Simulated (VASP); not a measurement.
## Cr5Ru: single point with PBE

Crystal: Cr5Ru.

```
CELL_PARAMETERS angstrom
0.00000 3.23951 3.23951
3.23951 0.00000 3.23951
3.23951 3.23951 0.00000
ATOMIC_POSITIONS crystal
Cr 0.62500 0.62500 0.62500
Cr 0.12500 0.62500 0.62500
Cr 0.62500 0.62500 0.12500
Cr 0.62500 0.12500 0.62500
Cr 0.25000 0.25000 0.25000
Ru 0.00000 0.00000 0.00000
```

```
Program                : VASP 6.6.1
Task                   : single point
Functional             : PBE
Potentials or basis    : VASP PAW PBE potentials, release 64 (Cr_pv, Ru_pv)
Cutoff                 : 520 eV
k mesh                 : 9 × 9 × 9
Occupations            : fermi-dirac, width 0.1 eV
Spin                   : no spin polarisation
Dipole correction      : no
Further INCAR settings : ALGO = Normal; EDIFF = 1e-06; NBANDS = 46
```

| Property | Result |
| --- | --- |
| Pressure | 21.7 GPa |
| Band gap on the k mesh | zero (bands 37 and 38 overlap by 0.33 eV) |

Levels at points of the mesh, in eV from the Fermi level:
```tsv
k point	band 35	band 36	band 37	band 38	band 39	band 40
(0.00, 0.00, 0.00)	-0.27	-0.27	0.10	0.10	1.38	1.38
```

It took 2.5 min on 1 thread of Intel(R) Xeon(R) Platinum 8259CL CPU @ 2.50GHz (Skylake/Cascade Lake), with other jobs on the host, peak memory 0.25 GiB.

Caveat: the cell stands under pressure; the run has no spin polarisation. Spin polarisation is off, so any magnetic state and its effect on volume and gap are missing.
